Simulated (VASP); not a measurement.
**BAs: single point with HSE06**

BAs:

```
B As
1.0
    -0.01794    2.39187    2.39187
     2.39187   -0.01794    2.39187
     2.37393    2.37393    0.00000
B As
1 1
Direct
  0.99939 0.99939 0.00061
  0.25061 0.25061 0.24939
```

This cell differs from its parent crystal: shear xy strain -1.5%.

| Property | Result |
| --- | --- |
| Program | VASP 6.6.1 |
| Task | single point |
| Functional | HSE06 |
| Potentials or basis | VASP PAW PBE potentials, release 64 (B, As) |
| Cutoff | 420 eV |
| k mesh | 6 × 6 × 6 |
| Occupations | gaussian, width 0.01 eV |
| Spin | no spin polarisation |
| Dipole correction | no |
| Grid for exact exchange (PRECFOCK) | Normal |
| Further INCAR settings | ALGO = Normal; EDIFF = 1e-06; NBANDS = 11 |
| Share of exact exchange | 0.25 |
| Screening parameter | 0.2079 1/Å |

| Quantity | Value |
| --- | --- |
| Pressure | -1.1 GPa |
| Largest force | 0.005 eV/Å |
| Band gap on the k mesh | 1.88 eV (least direct gap 3.93 eV) |

Forces on the atoms (eV/Å):
```
B    0.000  0.000 -0.005
As   0.000  0.000  0.005
```

Stress tensor (GPa, compression positive):
```
-1.12  2.37  0.00
 2.37 -1.12  0.00
 0.00  0.00 -1.16
```

Levels at points of the mesh, in eV from the valence-band top:
```csv
k point,band 1,band 2,band 3,band 4,band 5,band 6,band 7,band 8
"(0.00, 0.00, 0.00)",-16.97,-0.11,-0.06,0.00,3.93,4.03,4.18,5.79
"(0.50, 0.00, 0.00)",-13.85,-9.72,-2.00,-1.97,3.58,5.63,5.73,10.00
"(0.50, 0.50, 0.00)",-12.30,-9.51,-4.62,-4.38,1.90,2.23,12.80,12.89
"(0.00, 0.00, 0.50)",-13.74,-9.72,-2.10,-2.08,3.37,5.54,5.64,9.90
"(0.50, 0.00, 0.50)",-12.29,-9.51,-4.50,-4.50,2.03,2.09,12.81,12.83
```

Wall time 22 min on 1 thread of Oxide Virtual Turin-like Processor, on a shared host, peak memory 0.22 GiB.

Caveat: the cell differs from its parent crystal (shear xy strain -1.5%); the PAW data sets were made with another functional, which shifts forces and pressure a little. A k mesh can miss the band edges.
